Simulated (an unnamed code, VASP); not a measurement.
# Two plane-wave programs on C

File INCAR:

```
SYSTEM = C
PREC = Accurate ; ENCUT = 1300
EDIFF = 1E-7 ; ISMEAR = -1
SIGMA = 0.05 ; LREAL = .False.
LASPH = .True. ; NELM = 120
ALGO = Normal ; ISIF = 3
LWAVE = .False. ; LCHARG = .False.
IBRION = 2 ; NSW = 60
EDIFFG = -0.01 ; GGA_COMPAT = .False.
NELMIN = 4
```

Contents of KPOINTS:

```
regular mesh
0
Gamma
  13 13 8
  0 0 0
```

Contents of POSCAR:

```
C
1.0
    2.1273203072     -1.2282824400      0.0000000000
    2.1273203072      1.2282824400      0.0000000000
   -1.3790696309      0.0000000000      3.5028300786
C
2
Direct
    0.1666444700      0.1666444700      0.9999069600
    0.8333555300      0.8333555300      0.0000930400
```

The input input.yaml:

```yaml
crystal:
  lattice:
    - [2.1273203072, -1.22828244, 0.0]
    - [2.1273203072, 1.22828244, 0.0]
    - [-1.3790696309, 0.0, 3.5028300786]
  atoms:
    - { symbol: C, position: [0.16664447, 0.16664447, 0.99990696] }
    - { symbol: C, position: [0.83335553, 0.83335553, 9.304e-05] }
hamiltonian:
  xc: lda
  pseudopotentials: { kind: paw }
kpoints:
  mp_grid: { grid: [13, 13, 8] }
scf:
  occupations: { method: fermi_dirac, width: 0.05 }
output:
  forces: true
  stress: true
  eigenvalues: true
relax:
  f_tol: 0.01
  max_steps: 40
  cell: { stress_tol: 0.05 }
```

Alike in both runs: task relaxation of cell and atoms; functional LDA; k mesh 13 × 13 × 8; occupations fermi-dirac, width 0.05 eV; no spin polarisation.

|  | VASP | unnamed code |
| --- | --- | --- |
| version | VASP 6.6.1 | unnamed code |
| potentials or method | VASP PAW LDA potentials, release 64 (C_h) | unnamed-code PAW |
| plane-wave cutoff (eV) | 1300 | 420 |
| valence electrons in the cell | 8 | 8 |

VASP gave:

| Property | Result |
| --- | --- |
| gap on the k mesh at the Fermi level, each at its own relaxed structure (eV) | 0.71 |
| relaxed volume (Å³/atom) | 8.63 |
| relaxed length of the cell vector where the two differ most in proportion (Å) | 3.607 |

Estimate the unnamed code's values.

gap on the k mesh at the Fermi level, each at its own relaxed structure (eV): 0.73; relaxed volume (Å³/atom): 8.67; relaxed length of the cell vector where the two differ most in proportion (Å): 3.632.

LDA's correlation is that of Perdew and Zunger in VASP and of Perdew and Wang (1992) in the unnamed code.

Noted on the unnamed code's run: odd divisions of the mesh miss points on the zone boundary, where band edges often lie, so the gap on the mesh can be too wide; the plane-wave basis is chosen anew once the cell has moved, so the energies of steps on either side of that aren't comparable.

Time and hardware:

- unnamed code: 13 s of wall time on 2 threads of an Intel Xeon Platinum 8488C (Sapphire Rapids), started by `dft run input.yaml --threads 2 --pin off --max-ram 5632MiB --backend cpu --events-out ev --progress --plain --runs-dir out`.

Each time is that of a single run on a host shared with other jobs, which can slow it. The unnamed code's time covers its whole relaxation, of 10 steps. The unnamed code was a development build.
